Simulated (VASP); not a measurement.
# Mo2Cl (P-6m2) in VASP: single point with PBE

Aim: the single point of Mo2Cl with PBE.

Everything below comes from runs of VASP 6.6.1. Logs are shortened: lines on timing, memory, paths and dates and some standing lists are left out, and cuts for length are marked.

**1. The cell of the first run**

The structure is hexagonal, space group P-6m2 (No. 187). The conventional cell has a = 2.993 Å, b = 2.993 Å, c = 6.370 Å, α = 90.00°, β = 90.00°, γ = 120.00°. Within 3.0 Å of Mo (site symmetry 3m) lie 7 Mo at 2.27 to 2.99 Å and 3 Cl at 2.68 Å. Within 3.5 Å of Cl (site symmetry -6m2) lie 6 Mo at 2.68 Å and 6 Cl at 2.99 Å.

The cell was generated, and may not be a known phase.

**2. Single point, PBE, collinear spin**

File INCAR:

```
SYSTEM = Mo2Cl
PREC = Accurate
ENCUT = 500
EDIFF = 1E-6
ISMEAR = 0
SIGMA = 0.2
LREAL = .False.
LASPH = .True.
NELM = 200
ALGO = Normal
ISIF = 2
LWAVE = .False.
LCHARG = .True.
ISPIN = 2
MAGMOM = 1 1 0
LORBIT = 11
LMAXMIX = 4
GGA = PE
LELF = .True.
LVHAR = .True.
NBANDS = 28
GGA_COMPAT = .False.
```

File KPOINTS:

```
regular mesh
0
Gamma
  6 6 3
  0 0 0
```

File POSCAR:

```
Mo2Cl
1.0
    2.9925719898      0.0000000000      0.0000000000
   -1.4962859949      2.5916433658      0.0000000000
    0.0000000000      0.0000000000      6.3699418267
Mo Cl
2 1
Direct
    0.3333333333      0.6666666667      0.3214744051
    0.3333333333      0.6666666667      0.6785255949
    0.6666666667      0.3333333333      0.0000000000
```

Potentials or basis: VASP PAW PBE potentials, release 64 (Mo_sv, Cl).

On the command line:

```console
$ cat potpaw_PBE.64/Mo_sv/POTCAR potpaw_PBE.64/Cl/POTCAR > POTCAR
$ mpirun -np 1 vasp_std > vasp.out
```

OUTCAR:

```text
SYSTEM = Mo2Cl
   PREC = Accurate
   ENCUT = 500
   EDIFF = 1E-6
   ISMEAR = 0
   LREAL = .False.
   LASPH = .True.
   NELM = 200
   ISIF = 2
   ISPIN = 2
   LORBIT = 11
   GGA = PE

 ion  position               nearest neighbor table
   1  0.333  0.667  0.321-   2 2.27   3 2.68   3 2.68   3 2.68
   2  0.333  0.667  0.679-   1 2.27   3 2.68   3 2.68   3 2.68
   3  0.667  0.333  0.000-   1 2.68   2 2.68   1 2.68   2 2.68   1 2.68   2 2.68

  LATTYP: Found a hexagonal cell.
 ALAT       =     2.9925719898
 C/A-ratio  =     2.1285843243

  Lattice vectors:

 A1 = (   2.9925719898,   0.0000000000,   0.0000000000)
 A2 = (  -1.4962859949,   2.5916433658,   0.0000000000)
 A3 = (   0.0000000000,   0.0000000000,   6.3699418267)

Analysis of symmetry for initial positions (statically):
=====================================================================
 Subroutine PRICEL returns:
 Original cell was already a primitive cell.

 Routine SETGRP: Setting up the symmetry group for a
 hexagonal supercell.

 Subroutine GETGRP returns: Found 12 space group operations
 (whereof 12 operations were pure point group operations)
 out of a pool of 24 trial point group operations.

The static configuration has the point symmetry D_3h.

Analysis of symmetry for dynamics (positions and initial velocities):
=====================================================================
 Subroutine PRICEL returns:
 Original cell was already a primitive cell.

 Routine SETGRP: Setting up the symmetry group for a
 hexagonal supercell.

 Subroutine GETGRP returns: Found 12 space group operations
 (whereof 12 operations were pure point group operations)
 out of a pool of 24 trial point group operations.

The dynamic configuration has the point symmetry D_3h.

Analysis of structural, dynamic, and magnetic symmetry:
=====================================================================
 Subroutine PRICEL returns:
 Original cell was already a primitive cell.

 Routine SETGRP: Setting up the symmetry group for a
 hexagonal supercell.

 Subroutine GETGRP returns: Found 12 space group operations
 (whereof 12 operations were pure point group operations)
 out of a pool of 24 trial point group operations.

The overall configuration has the point symmetry D_3h.

 Subroutine INISYM returns: Found 12 space group operations
 (whereof 12 operations are pure point group operations),
 and found     1 'primitive' translations

----------------------------------------------------------------------------------------

                                     Primitive cell

  volume of cell :      49.4032

  direct lattice vectors                    reciprocal lattice vectors
     2.992571990  0.000000000  0.000000000     0.334160716  0.192927780  0.000000000
    -1.496285995  2.591643366  0.000000000     0.000000000  0.385855559  0.000000000
     0.000000000  0.000000000  6.369941827     0.000000000  0.000000000  0.156987305

  length of vectors
     2.992571990  2.992571990  6.369941827     0.385855559  0.385855559  0.156987305

  position of ions in fractional coordinates (direct lattice)
     0.333333333  0.666666667  0.321474405
     0.333333333  0.666666667  0.678525595
     0.666666667  0.333333333  0.000000000

  ion indices of the primitive-cell ions
   primitive index   ion index
                 1           1
                 2           2
                 3           3

----------------------------------------------------------------------------------------

 KPOINTS: regular mesh

Automatic generation of k-mesh.
 Grid dimensions read from file:
 generate k-points for:    6    6    3

 Generating k-lattice:

  Cartesian coordinates                     Fractional coordinates (reciprocal lattice)
     0.055693453  0.032154630  0.000000000     0.166666667  0.000000000  0.000000000
     0.000000000  0.064309260  0.000000000     0.000000000  0.166666667  0.000000000
     0.000000000  0.000000000  0.052329102     0.000000000  0.000000000  0.333333333

  Length of vectors
     0.064309260  0.064309260  0.052329102

  Shift w.r.t. Gamma in fractional coordinates (k-lattice)
     0.000000000  0.000000000  0.000000000

 Subroutine IBZKPT returns following result:
 ===========================================

 Found     14 irreducible k-points:

 Following reciprocal coordinates:
            Coordinates               Weight
  0.000000  0.000000  0.000000      1.000000
  0.166667  0.000000  0.000000      6.000000
  0.333333  0.000000  0.000000      6.000000
  0.500000  0.000000  0.000000      3.000000
  0.166667  0.166667  0.000000      6.000000
  0.333333  0.166667  0.000000     12.000000
  0.333333  0.333333  0.000000      2.000000
  0.000000  0.000000  0.333333      2.000000
  0.166667  0.000000  0.333333     12.000000
  0.333333  0.000000  0.333333     12.000000
  0.500000  0.000000  0.333333      6.000000
  0.166667  0.166667  0.333333     12.000000
  0.333333  0.166667  0.333333     24.000000
  0.333333  0.333333  0.333333      4.000000
   k-points           NKPTS =     14   k-points in BZ     NKDIM =     14   number of bands    NBANDS=     28
   number of dos      NEDOS =    301   number of ions     NIONS =      3
   total plane-waves  NPLWV =  27648
   dimension x,y,z NGX =    24 NGY =   24 NGZ =   48
   dimension x,y,z NGXF=    48 NGYF=   48 NGZF=   96
   ions per type =               2   1
   NGX,Y,Z   is equivalent  to a cutoff of  13.33, 13.33, 12.53 a.u.
   NGXF,Y,Z  is equivalent  to a cutoff of  26.67, 26.67, 25.05 a.u.
 SYSTEM =  Mo2Cl
   PREC   = accura    normal or accurate (medium, high low for compatibility)
   ISTART =      0    job   : 0-new  1-cont  2-samecut
   ICHARG =      2    charge: 1-file 2-atom 10-const
   ISPIN  =      2    spin polarized calculation?
   LNONCOLLINEAR =      F non collinear calculations
   LSORBIT =      F    spin-orbit coupling
   LASPH  =      T    aspherical Exc in radial PAW
   ENCUT  =  500.0 eV  36.75 Ry    6.06 a.u.   5.46  5.46 11.61*2*pi/ulx,y,z
   NELM   =    200;   NELMIN=  2; NELMDL= -5     # of ELM steps
   EDIFF  = 0.1E-05   stopping-criterion for ELM
   LREAL  =      F    real-space projection
   EDIFFG = 0.1E-04   stopping-criterion for IOM
   NSW    =      0    number of steps for IOM
   IBRION =     -1    ionic relax: 0-MD 1-quasi-New 2-CG
   NFREE  =      0    steps in history (QN), initial steepest desc. (CG)
   ISIF   =      2    stress and relaxation
   ISYM   =      2    0-nonsym 1-usesym 2-fastsym
   POTIM  = 0.5000    time-step for ionic-motion
   TEBEG  =    0.0;   TEEND  =   0.0 temperature during run
   PSTRESS=    0.0 pullay stress
   NELECT =      35.0000    total number of electrons
   NUPDOWN=      -1.0000    fix difference up-down
   EMIN   =  10.00;   EMAX   =-10.00  energy-range for DOS
   EFERMI =   0.00;   METHOD = LEGACY
   ISMEAR =     0;   SIGMA  =   0.20  broadening in eV -4-tet -1-fermi 0-gaus
   EFERMI_NEDOS =   21; number of points for ismear=-14 and -15
   IALGO  =     38    algorithm
   IMIX   =      4    mixing-type and parameters
     AMIX     =   0.40;   BMIX     =  1.00
     AMIX_MAG =   1.60;   BMIX_MAG =  1.00
  volume/ion in A,a.u.               =      16.47       111.13
  Fermi-wavevector in a.u.,A,eV,Ry     =   1.459416  2.757896 28.978978  2.129895
  Thomas-Fermi vector in A             =   2.575986
   LORBIT       =     11    0 simple, 1 ext, 2 COOP (PROOUT), +10 PAW based schemes
   GGA     = PE    functional components
   LHFCALC =     F    Hartree Fock is set to
   AEXX    =    0.0000 exact exchange contribution
   IVDW    =     0    specifies the selected vdW correction
   LEPSILON=     F    determine dielectric tensor
   LRPA    =     F    only Hartree local field effects (RPA)
 spin polarized calculation
 Gauss-broadening in eV      SIGMA  =   0.20
  energy-cutoff  :      500.00
  volume of cell :       49.40
 maximum number of plane-waves:      1283
 NGX is ok and might be reduce to    24

 number of electron      35.0000001 magnetization      -0.0020948

 number of electron      35.0000001 magnetization       0.0005740

 Free energy of the ion-electron system (eV)
  ---------------------------------------------------
  ext. energy  EPLUGINS =         0.00000000
  ---------------------------------------------------
  free energy    TOTEN  =       -21.96189958 eV

  energy without entropy =      -21.91253997  energy(sigma->0) =      -21.93721978

 E-fermi :  10.4356     XC(G=0): -12.2744

 val. band max:       10.4278674966   @ k =   0.3333   0.0000   0.0000
 cond. band min:      10.5309585864   @ k =   0.1667   0.1667   0.0000
 fundamental gap:      0.1030910898
 Fermi energy:        10.4355711794

 spin component 1

 k-point     1 :       0.0000    0.0000    0.0000
  band No.  band energies     occupation
      1     -50.4604      1.00000
      2     -50.0927      1.00000
      3     -25.4712      1.00000
      4     -24.1780      1.00000
      5     -24.1780      1.00000
      6     -23.9334      1.00000
[... 20 lines left out ...]
     27      20.8741      0.00000
     28      20.8741      0.00000

 k-point     2 :       0.1667    0.0000    0.0000
  band No.  band energies     occupation
      1     -50.4409      1.00000
      2     -50.0742      1.00000
      3     -25.4432      1.00000
      4     -24.3382      1.00000
      5     -24.2151      1.00000
      6     -24.0800      1.00000
[... 20 lines left out ...]
     27      20.0521      0.00000
     28      22.0172      0.00000

 k-point     3 :       0.3333    0.0000    0.0000
  band No.  band energies     occupation
      1     -50.4016      1.00000
      2     -50.0371      1.00000
      3     -25.3869      1.00000
      4     -24.6491      1.00000
      5     -24.3645      1.00000
      6     -24.2884      1.00000
[... 305 lines left out ...]
      2     -50.0187      1.00000
      3     -25.3519      1.00000
      4     -24.7197      1.00000
      5     -24.4339      1.00000
      6     -24.4068      1.00000
[... 20 lines left out ...]
     27      19.4346      0.00000
     28      21.0878      0.00000

 k-point    14 :       0.3333    0.3333    0.3333
  band No.  band energies     occupation
      1     -50.3718      1.00000
      2     -50.0094      1.00000
      3     -25.3384      1.00000
      4     -24.6163      1.00000
      5     -24.6083      1.00000
      6     -24.3397      1.00000
[... 20 lines left out ...]
     27      20.7818      0.00000
     28      21.3880      0.00000
 Fermi energy:        10.4355711794

 spin component 2

 k-point     1 :       0.0000    0.0000    0.0000
  band No.  band energies     occupation
      1     -50.4603      1.00000
      2     -50.0926      1.00000
      3     -25.4710      1.00000
      4     -24.1779      1.00000
      5     -24.1779      1.00000
      6     -23.9333      1.00000
[... 20 lines left out ...]
     27      20.8741      0.00000
     28      20.8741      0.00000

 k-point     2 :       0.1667    0.0000    0.0000
  band No.  band energies     occupation
      1     -50.4408      1.00000
      2     -50.0741      1.00000
      3     -25.4430      1.00000
      4     -24.3381      1.00000
      5     -24.2149      1.00000
      6     -24.0799      1.00000
[... 20 lines left out ...]
     27      20.0522      0.00000
     28      22.0172      0.00000

 k-point     3 :       0.3333    0.0000    0.0000
  band No.  band energies     occupation
      1     -50.4015      1.00000
      2     -50.0370      1.00000
      3     -25.3867      1.00000
      4     -24.6490      1.00000
      5     -24.3644      1.00000
      6     -24.2883      1.00000
[... 306 lines left out ...]
      3     -25.3518      1.00000
      4     -24.7196      1.00000
      5     -24.4338      1.00000
      6     -24.4067      1.00000
[... 20 lines left out ...]
     27      19.4347      0.00000
     28      21.0880      0.00000

 k-point    14 :       0.3333    0.3333    0.3333
  band No.  band energies     occupation
      1     -50.3717      1.00000
      2     -50.0092      1.00000
      3     -25.3383      1.00000
      4     -24.6162      1.00000
      5     -24.6082      1.00000
      6     -24.3395      1.00000
[... 20 lines left out ...]
     27      20.7819      0.00000
     28      21.3484      0.00000

------------------------ aborting loop because EDIFF is reached ----------------------------------------

  FORCE on cell =-STRESS in cart. coord.  units (eV):
  Direction    XX          YY          ZZ          XY          YZ          ZX
  --------------------------------------------------------------------------------------
  -------------------------------------------------------------------------------------
  Total        0.0638285      0.0638285      0.4089084      0.0000000      0.0000000     -0.0000000
  in kB        2.0699992      2.0699992     13.2611523      0.0000000      0.0000000     -0.0000000
  external PRESSURE =       5.8003836 kB  Pullay stress =       0.0000000 kB

 VOLUME and BASIS-vectors are now :
 -----------------------------------------------------------------------------
  energy-cutoff  :      500.00
  volume of cell :       49.40
      direct lattice vectors                 reciprocal lattice vectors
     2.992571990  0.000000000  0.000000000     0.334160716  0.192927780  0.000000000
    -1.496285995  2.591643366  0.000000000     0.000000000  0.385855559  0.000000000
     0.000000000  0.000000000  6.369941827     0.000000000  0.000000000  0.156987305

 POSITION                                       TOTAL-FORCE (eV/Angst)
 -----------------------------------------------------------------------------------
     -0.00000      1.72776      2.04777        -0.000000      0.000000     -0.030796
     -0.00000      1.72776      4.32217         0.000000      0.000000      0.030796
      1.49629      0.86388      0.00000         0.000000      0.000000      0.000000
 -----------------------------------------------------------------------------------
    total drift:                                0.000000     -0.000000     -0.000000

  FREE ENERGIE OF THE ION-ELECTRON SYSTEM (eV)
  ---------------------------------------------------
  free  energy   TOTEN  =       -21.9618995771 eV

  energy  without entropy=      -21.9125399748  energy(sigma->0) =      -21.93721978

 total charge

# of ion       s       p       d       tot
------------------------------------------
    1        2.309   6.101   4.112  12.521
    2        2.309   6.101   4.112  12.521
    3        1.617   3.470   0.000   5.088
--------------------------------------------------
tot          6.234  15.673   8.223  30.130

 magnetization (x)

# of ion       s       p       d       tot
------------------------------------------
    1        0.000   0.000   0.000   0.000
    2        0.000   0.000   0.000   0.000
    3       -0.000   0.000   0.000  -0.000
--------------------------------------------------
tot          0.000   0.000   0.000   0.000
```

Run time: 32 s. Hardware: 1 thread of Intel Xeon (Emerald Rapids), shared host; peak memory 0.2 GiB.

What came out:

- Free energy: -21.9619 eV
- Pressure: 0.6 GPa
- Largest force: 0.031 eV/Å
- Net moment: 0.00 μB per cell
- Valence electrons inside the program's atomic spheres: Mo 12.52; Cl 5.09

Forces on the atoms (eV/Å):
```
Mo   0.000  0.000 -0.031
Mo   0.000  0.000  0.031
Cl   0.000  0.000  0.000
```

Levels at points of the mesh, in eV from the Fermi level:
Spin up:
| k point | band 14 | band 15 | band 16 | band 17 | band 18 | band 19 | band 20 | band 21 | band 22 | band 23 |
| --- | --- | --- | --- | --- | --- | --- | --- | --- | --- | --- |
| (0.00, 0.00, 0.00) | -1.86 | -1.78 | -0.64 | -0.64 | -0.11 | -0.11 | 0.28 | 0.28 | 2.93 | 2.93 |
| (0.50, 0.00, 0.00) | -3.33 | -2.37 | -0.86 | -0.01 | 1.56 | 2.02 | 2.50 | 2.88 | 3.37 | 3.95 |
Spin down:
| k point | band 15 | band 16 | band 17 | band 18 | band 19 | band 20 | band 21 | band 22 |
| --- | --- | --- | --- | --- | --- | --- | --- | --- |
| (0.00, 0.00, 0.00) | -1.78 | -0.64 | -0.64 | -0.10 | -0.10 | 0.28 | 0.28 | 2.93 |
| (0.50, 0.00, 0.00) | -2.37 | -0.86 | -0.01 | 1.56 | 2.02 | 2.50 | 2.88 | 3.37 |

Caveat: the k points lie up to 0.40 Å⁻¹ apart.
